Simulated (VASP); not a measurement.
# Cr: single point with PBE

Cr:

```xyz
2
Lattice="2.7150 0.0000 0.0000 0.0000 2.7150 0.0000 0.0000 0.0000 2.7150" Properties=species:S:1:pos:R:3 pbc="T T T"
Cr    0.0000    0.0000    0.0000
Cr    1.3575    1.3575    1.3575
```

```yaml
Program: VASP 6.6.1
Task: single point
Functional: PBE
Potentials_or_basis: VASP PAW PBE potentials, release 64 (Cr_pv)
Cutoff: 520 eV
k_mesh: 38 × 38 × 38
Occupations: gaussian, width 0.1 eV
Spin: no spin polarisation
```

```json
{
  "Pressure": "49.7 GPa",
  "Band gap on the k mesh": "zero (bands 12 and 13 overlap by 1.91 eV)"
}
```

Levels at points of the mesh, in eV from the Fermi level:
```tsv
k point	band 10	band 11	band 12	band 13	band 14	band 15
(0.00, 0.00, 0.00)	-1.15	-1.15	-1.15	1.32	1.32	2.95
(0.50, 0.00, 0.00)	-2.35	-0.53	-0.53	-0.53	-0.53	0.77
(0.50, 0.50, 0.00)	-3.04	1.36	1.36	1.54	1.54	1.76
(0.50, 0.50, 0.50)	-2.73	-2.73	-2.73	1.84	1.84	1.84
```

It took 9.1 min on 1 thread of Oxide Virtual Turin-like Processor, on a shared host, peak memory 0.49 GiB.

Caveat: the cell stands under pressure; the run has no spin polarisation. Spin polarisation is off, so any magnetic state and its effect on volume and gap are missing.
